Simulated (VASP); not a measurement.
## Ga2O3: electric field gradients with PBE

Ga2O3:

```
CELL_PARAMETERS angstrom
2.52888 1.46005 4.54107
-2.52888 1.46005 4.54107
0.00000 -2.92010 4.54107
ATOMIC_POSITIONS crystal
Ga 0.35584 0.35584 0.35584
Ga 0.14416 0.14416 0.14416
Ga 0.64416 0.64416 0.64416
Ga 0.85584 0.85584 0.85584
O 0.55313 0.94687 0.25000
O 0.25000 0.55313 0.94687
O 0.94687 0.25000 0.55313
O 0.44687 0.05313 0.75000
O 0.75000 0.44687 0.05313
O 0.05313 0.75000 0.44687
```

```
Program                : VASP 6.6.1
Task                   : electric field gradients
Functional             : PBE
Potentials or basis    : VASP PAW PBE potentials, release 64 (Ga_d, O)
Cutoff                 : 520 eV
k mesh                 : 9 × 9 × 9
Occupations            : gaussian, width 0.01 eV
Spin                   : no spin polarisation
Dipole correction      : no
Further INCAR settings : ALGO = Normal; EDIFF = 1e-08; NBANDS = 55
```

```
Pressure                                : 0.9 GPa
Largest force                           : 0.011 eV/Å
Band gap on the k mesh                  : 2.41 eV (least direct gap 2.62 eV)
Largest electric field gradient by atom : Ga +23.4; O -54.2 V/Å²
```

Forces in eV/Å, atoms in the order of the input:
```
Ga   0.000  0.000  0.011
Ga   0.000  0.000 -0.011
Ga   0.000  0.000 -0.011
Ga   0.000  0.000  0.011
O   -0.001  0.000  0.000
O    0.001 -0.001  0.000
O    0.001  0.001  0.000
O    0.001  0.000  0.000
O   -0.001  0.001  0.000
O   -0.001 -0.001  0.000
```

Stress tensor (GPa, compression positive):
```
0.96 0.00 0.00
0.00 0.96 0.00
0.00 0.00 0.83
```

Levels at points of the mesh, in eV from the valence-band top:
| k point | band 42 | band 43 | band 44 | band 45 | band 46 | band 47 |
| --- | --- | --- | --- | --- | --- | --- |
| (0.00, 0.00, 0.00) | -0.30 | -0.22 | -0.22 | 2.41 | 6.32 | 6.57 |

Electric field gradients, principal values (V/Å²):
| atom | least | middle | greatest (by size) |
| --- | --- | --- | --- |
| 1 Ga | -11.680 | -11.680 | 23.359 |
| 2 Ga | -11.680 | -11.680 | 23.359 |
| 3 Ga | -11.680 | -11.680 | 23.359 |
| 4 Ga | -11.680 | -11.680 | 23.359 |
| 5 O | 10.604 | 43.614 | -54.219 |
| 6 O | 10.604 | 43.614 | -54.219 |
| 7 O | 10.604 | 43.614 | -54.219 |
| 8 O | 10.604 | 43.614 | -54.219 |
| 9 O | 10.604 | 43.614 | -54.219 |
| 10 O | 10.604 | 43.614 | -54.219 |

It took 12 min on 1 thread of Intel Xeon 8259CL (shared host), peak memory 0.48 GiB.

Caveat: without QUAD_EFG the Cq values of the log hold for a quadrupole moment of 1 mb, not for the nuclei. A k mesh can miss the band edges.
